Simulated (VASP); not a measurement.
# Al in VASP: single point with PBEsol

Aim: the single point of Al with PBEsol.

Program: VASP 6.6.1. These are calculated values, not measurements. Logs are shortened: lines on timing, memory, paths and dates and some standing lists are left out, and cuts for length are marked.

### Step 1. The cell of the first run

The cell holds a slab with vacuum, 4 atoms: a = 2.926 Å, b = 2.926 Å, c = 29.204 Å, α = 90.00°, β = 90.00°, γ = 120.00°.

### Step 2. Single point, PBEsol

INCAR reads:

```
SYSTEM = Al
PREC = Accurate
ENCUT = 400
EDIFF = 1E-6
ISMEAR = 1
SIGMA = 0.1
LREAL = .FALSE.
LASPH = .TRUE.
NELM = 120
ALGO = Normal
ISIF = 2
LWAVE = .FALSE.
LCHARG = .FALSE.
LDIPOL = .TRUE.
IDIPOL = 3
DIPOL = 0.5 0.5 0.663
GGA = PS
NBANDS = 14
GGA_COMPAT = .FALSE.
NELMDL = -8
```

KPOINTS reads:

```
regular mesh
0
G
  21 21 1
  0 0 0
```

POSCAR reads:

```
Al
1.0
    2.9261087191      0.0000000000      0.0000000000
   -1.4630543596      2.5340844850      0.0000000000
    0.0000000000      0.0000000000     29.2040166214
Al
4
Direct
    0.3333333333      0.6666666667      0.5454397881
    1.0000000000      0.0000000000      0.6231997511
    0.6666666667      0.3333333333      0.7027445709
    0.3333333333      0.6666666667      0.7817663107
```

Potentials or basis: VASP PAW PBE potentials, release 64 (Al).

The run is started by

```bash
$ cat potpaw_PBE.64/Al/POTCAR > POTCAR
$ mpirun -np 1 vasp_std > vasp.out
```

OUTCAR:

```text
SYSTEM = Al
   PREC = Accurate
   ENCUT = 400
   EDIFF = 1E-6
   ISMEAR = 1
   LREAL = .FALSE.
   LASPH = .TRUE.
   NELM = 120
   ISIF = 2
   GGA = PS
   NELMDL = -8

 ion  position               nearest neighbor table
   1  0.333  0.667  0.545-   2 2.83   2 2.83   2 2.83
   2  0.000  0.000  0.623-   1 2.83   1 2.83   1 2.83   3 2.87   3 2.87   3 2.87
   3  0.667  0.333  0.703-   4 2.86   4 2.86   4 2.86   2 2.87   2 2.87   2 2.87
   4  0.333  0.667  0.782-   3 2.86   3 2.86   3 2.86

  LATTYP: Found a hexagonal cell.
 ALAT       =     2.9261087191
 C/A-ratio  =     9.9804960871

  Lattice vectors:

 A1 = (   2.9261087191,   0.0000000000,   0.0000000000)
 A2 = (  -1.4630543596,   2.5340844850,   0.0000000000)
 A3 = (   0.0000000000,   0.0000000000,  29.2040166214)

Analysis of symmetry for initial positions (statically):
=====================================================================
 Subroutine PRICEL returns:
 Original cell was already a primitive cell.

 Routine SETGRP: Setting up the symmetry group for a
 hexagonal supercell.

 Subroutine GETGRP returns: Found  6 space group operations
 (whereof  6 operations were pure point group operations)
 out of a pool of 24 trial point group operations.

The static configuration has the point symmetry C_3v.

Analysis of symmetry for dynamics (positions and initial velocities):
=====================================================================
 Subroutine PRICEL returns:
 Original cell was already a primitive cell.

 Routine SETGRP: Setting up the symmetry group for a
 hexagonal supercell.

 Subroutine GETGRP returns: Found  6 space group operations
 (whereof  6 operations were pure point group operations)
 out of a pool of 24 trial point group operations.

The dynamic configuration has the point symmetry C_3v.

 Subroutine INISYM returns: Found  6 space group operations
 (whereof  6 operations are pure point group operations),
 and found     1 'primitive' translations

----------------------------------------------------------------------------------------

                                     Primitive cell

  volume of cell :     216.5480

  direct lattice vectors                    reciprocal lattice vectors
     2.926108719  0.000000000  0.000000000     0.341750801  0.197309917  0.000000000
[... 109 lines left out ...]
     AMIX     =   0.40;   BMIX     =  1.00
     AMIX_MAG =   1.60;   BMIX_MAG =  1.00
  volume/ion in A,a.u.               =      54.14       365.33
  Fermi-wavevector in a.u.,A,eV,Ry     =   0.624143  1.179459  5.300205  0.389554
  Thomas-Fermi vector in A             =   1.684596
   LORBIT       =      0    0 simple, 1 ext, 2 COOP (PROOUT), +10 PAW based schemes
   GGA     = PS    functional components
   LHFCALC =     F    Hartree Fock is set to
   AEXX    =    0.0000 exact exchange contribution
   IVDW    =     0    specifies the selected vdW correction
   LEPSILON=     F    determine dielectric tensor
   LRPA    =     F    only Hartree local field effects (RPA)
 non-spin polarized calculation
 Methfessel and Paxton  Order N= 1 SIGMA  =   0.10
  energy-cutoff  :      400.00
  volume of cell :      216.55
 maximum number of plane-waves:      3966
 NGX is ok and might be reduce to    20

 dipolmoment           0.000000      0.000000      0.001130 electrons x Angstroem

 number of electron      12.0000000 magnetization

 dipolmoment           0.000000      0.000000     -0.000544 electrons x Angstroem

 Free energy of the ion-electron system (eV)
  ---------------------------------------------------
  ext. energy  EPLUGINS =         0.00000000
  ---------------------------------------------------
  free energy    TOTEN  =       -15.37924048 eV

  energy without entropy =      -15.37813349  energy(sigma->0) =      -15.37887148

 E-fermi :  -0.3001     XC(G=0):  -3.8387

 val. band max:       -0.3046686056   @ k =   0.2857   0.2857   0.0000
 cond. band min:      -0.2786737007   @ k =   0.3333   0.1905   0.0000
 fundamental gap:      0.0259949049
 Fermi energy:        -0.3001365235

 k-point     1 :       0.0000    0.0000    0.0000
  band No.  band energies     occupation
      1     -10.8849      2.00000
      2      -9.8522      2.00000
      3      -8.1172      2.00000
      4      -5.8432      2.00000
      5      -3.4394      2.00000
      6      -0.5113      2.01095
      7       2.0357      0.00000
      8       3.3633      0.00000
      9       3.6828      0.00000
     10       4.3136      0.00000
     11       4.4285      0.00000
     12       5.7694      0.00000
     13       5.7900      0.00000
     14       7.6395      0.00000
[... 377 lines left out ...]
      1      -9.4319      2.00000
      2      -8.4076      2.00000
      3      -6.6841      2.00000
      4      -4.4154      2.00000
      5      -2.0770      2.00000
      6       0.7700     -0.00000
      7       2.1161      0.00000
      8       3.1035      0.00000
      9       3.4168      0.00000
     10       4.2161      0.00000
     11       4.6416      0.00000
     12       4.8643      0.00000
     13       5.1566      0.00000
     14       5.1803      0.00000

 [... further k-points ...]

------------------------ aborting loop because EDIFF is reached ----------------------------------------

 vacuum level on the upper side and lower side of the slab       (xc-potential included)        -0.151        -0.138

  FORCE on cell =-STRESS in cart. coord.  units (eV):
  Direction    XX          YY          ZZ          XY          YZ          ZX
  --------------------------------------------------------------------------------------
  -------------------------------------------------------------------------------------
  Total       -2.9307019     -2.9307019     -0.6441365      0.0000000      0.0000000      0.0000000
  in kB      -21.6834354    -21.6834354     -4.7657843      0.0000000      0.0000000      0.0000000
  external PRESSURE =     -16.0442184 kB  Pullay stress =       0.0000000 kB

 VOLUME and BASIS-vectors are now :
 -----------------------------------------------------------------------------
  energy-cutoff  :      400.00
  volume of cell :      216.55
      direct lattice vectors                 reciprocal lattice vectors
     2.926108719  0.000000000  0.000000000     0.341750801  0.197309917  0.000000000
    -1.463054360  2.534084485  0.000000000     0.000000000  0.394619834  0.000000000
     0.000000000  0.000000000 29.204016621     0.000000000  0.000000000  0.034241865

 POSITION                                       TOTAL-FORCE (eV/Angst)
 -----------------------------------------------------------------------------------
     -0.00000      1.68939     15.92903         0.000000      0.000000     -0.018697
      0.00000      0.00000     18.19994         0.000000      0.000000      0.221958
      1.46305      0.84469     20.52296         0.000000     -0.000000     -0.114975
     -0.00000      1.68939     22.83072        -0.000000      0.000000     -0.088286
 -----------------------------------------------------------------------------------
    total drift:                               -0.000000      0.000000      0.000023

  FREE ENERGIE OF THE ION-ELECTRON SYSTEM (eV)
  ---------------------------------------------------
  free  energy   TOTEN  =       -15.3792404780 eV

  energy  without entropy=      -15.3781334915  energy(sigma->0) =      -15.37887148

 vacuum level on the upper side and lower side of the slab         3.579         3.592
```

OSZICAR:

```text
N       E                     dE             d eps       ncg     rms          rms(c)
DAV:   1     0.238854029906E+02    0.23885E+02   -0.32254E+03  1344   0.475E+02
DAV:   2    -0.145174256283E+02   -0.38403E+02   -0.35411E+02  1876   0.897E+01
DAV:   3    -0.159624962925E+02   -0.14451E+01   -0.14231E+01  1870   0.178E+01
[... 20 lines left out ...]
DAV:  24    -0.153792262466E+02   -0.14638E-04   -0.71278E-07  1362   0.229E-03    0.192E-03
DAV:  25    -0.153792362916E+02   -0.10045E-04   -0.44144E-07  1322   0.167E-03    0.290E-03
DAV:  26    -0.153792387906E+02   -0.24990E-05   -0.89973E-08  1300   0.926E-04    0.111E-03
DAV:  27    -0.153792399340E+02   -0.11433E-05   -0.32458E-08  1168   0.527E-04    0.314E-04
DAV:  28    -0.153792404780E+02   -0.54410E-06   -0.18211E-08  1182   0.372E-04
   1 F= -.15379240E+02 E0= -.15378871E+02  d E =-.110699E-02
```

stdout:

```text
POSCAR found type information on POSCAR Al
 POSCAR found :  1 types and       4 ions
 scaLAPACK will be used
 -----------------------------------------------------------------------------
|                                                                             |
|                                                                             |
|     You enforced a specific xc type in the INCAR file but a different       |
|     I HOPE YOU KNOW WHAT YOU ARE DOING!                                     |
|                                                                             |
 -----------------------------------------------------------------------------

 LDA part: xc-table for (Slater+PW92), standard interpolation
 POSCAR, INCAR and KPOINTS ok, starting setup
 FFT: planning ... GRIDC
 FFT: planning ... GRID_SOFT
 FFT: planning ... GRID
 WAVECAR not read
 entering main loop
```

Wall time 2.2 min (1 thread of Intel Xeon 8481C, shared host); peak memory 0.29 GiB.

Results:

| Item | Value |
| --- | --- |
| Free energy | -15.3792 eV |
| Largest force | 0.222 eV/Å |
| Band gap on the k mesh | zero (bands 6 and 7 overlap by 2.30 eV) |

Forces in eV/Å, atoms in the order of the input:
```
Al   0.000  0.000 -0.019
Al   0.000  0.000  0.222
Al   0.000  0.000 -0.115
Al   0.000  0.000 -0.088
```

Levels at points of the mesh, in eV from the Fermi level:
```csv
k point,band 4,band 5,band 6,band 7,band 8,band 9
"(0.00, 0.00, 0.00)",-5.54,-3.14,-0.21,2.34,3.66,3.98
```

Caveat: the PAW data sets were made with another functional, which shifts forces and pressure a little.

The gap in the log of VASP goes by the Fermi energy; the results here count the filled bands.